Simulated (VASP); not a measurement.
Set up this calculation in VASP 6.6.1, as the native input.

```
Task                   : single point
Functional             : PBE
Dispersion             : D3(BJ)
Potentials or basis    : VASP PAW PBE potentials, release 64 (Zn, O)
Cutoff                 : 520 eV
k mesh                 : 9 × 9 × 1
Occupations            : gaussian, width 0.02 eV
Spin                   : no spin polarisation
Dipole correction      : yes
Further INCAR settings : ALGO = Normal; EDIFF = 1e-06; NBANDS = 16; NELMDL = -8
```

The structure of ZnO lies in POSCAR:

```
ZnO
1.0
    3.4030000000      0.0000000000      0.0000000000
   -1.7015000000      2.9470844491      0.0000000000
    0.0000000000      0.0000000000     28.0000000000
Zn O
1 1
Direct
    0.3333333333      0.6666666667      0.5178571429
    0.6666666667      0.3333333333      0.4821428571
```

One way to write it, as run:

INCAR

```
  ALGO = Normal
  DIPOL = 0.5 0.5 0.500
  EDIFF = 1E-6
  ENCUT = 520
  GGA = PE
  GGA_COMPAT = False
  IDIPOL = 3
  ISIF = 2
  ISMEAR = 0
  IVDW = 12
  LASPH = True
  LCHARG = True
  LDIPOL = True
  LELF = True
  LREAL = False
  LVACPOTAV = True
  LVHAR = True
  LWAVE = False
  NBANDS = 16
  NELM = 120
  NELMDL = -8
  PREC = Accurate
  SIGMA = 0.02
```

KPOINTS

```
k-points
0
Gamma
  9 9 1
```

Potentials or basis: VASP PAW PBE potentials, release 64 (Zn, O).

Run with:

```console
$ cat potpaw_PBE.64/Zn/POTCAR potpaw_PBE.64/O/POTCAR > POTCAR
$ mpirun -np 1 vasp_std > vasp.out
```

It gave:

```yaml
Largest_force: 3.918 eV/Å
Band_gap_on_the_k_mesh: 0.58 eV
Dispersion_energy_per_atom: -0.074 eV
```

Caveat: semilocal functionals underestimate gaps, and a narrow one can read as zero.

Run time: 2.2 min on 1 thread of Intel Xeon 8481C, on a shared host, peak memory 0.41 GiB.
